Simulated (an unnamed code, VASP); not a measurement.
## Two plane-wave programs on Mo4C3

```xyz
7
Lattice="1.5387 0.8884 9.7492 -1.5387 0.8884 9.7492 0.0000 -1.7767 9.7492" Properties=species:S:1:pos:R:3 pbc="T T T"
Mo    0.0000    0.0000   25.6781
Mo    0.0000    0.0000    3.5695
Mo    0.0000    0.0000   10.9645
Mo    0.0000    0.0000   18.2831
C     0.0000    0.0000    7.4795
C     0.0000    0.0000   14.6238
C     0.0000    0.0000   21.7680
```

Alike in both runs: functional PBE; k mesh 12 × 12 × 12; occupations gaussian, width 0.1 eV; no spin polarisation.

The unnamed code relaxed the structure, and its values are those at the end. VASP's run is a single point on that final structure, the one shown.

```csv
,VASP,unnamed code
version,VASP 6.6.1,unnamed code
potentials or method,"VASP PAW PBE potentials, release 64 (Mo_sv, C)","scalar-relativistic, plane waves, PAW"
plane-wave cutoff (eV),520,420
valence electrons in the cell,68,68
```

|  | VASP | unnamed code | unnamed code less VASP |
| --- | --- | --- | --- |
| gap on the k mesh at the Fermi level (eV) | none | none | - |
| pressure (GPa) | 0.5 | 0.0 | -0.50 |
| rms of the force components (eV/Å) | 0.005 | 0.000 | -0.0050 |

A gap of «none» marks a metal or a gap that the smearing closes. With one functional, cell and mesh, what is left measures potentials, basis and numerics.

Cost of the runs:

|  | unnamed code | VASP |
| --- | --- | --- |
| wall time | 137 s | not given |
| run on | 1 thread | 1 core |
| processor | Intel Xeon 6975P-C (Granite Rapids) | Intel Xeon 6975P-C (Granite Rapids) |
| launch command | `dft run input.yaml --threads 1 --pin off --max-ram 2560MiB --backend cpu --events-out ev --progress --plain --runs-dir out` | `mpirun -np 1 vasp_std > vasp.out` |

Each run was timed once on a host shared with other jobs, which can slow it. The unnamed code's time covers its whole relaxation, of 8 steps. The unnamed code was a development build.
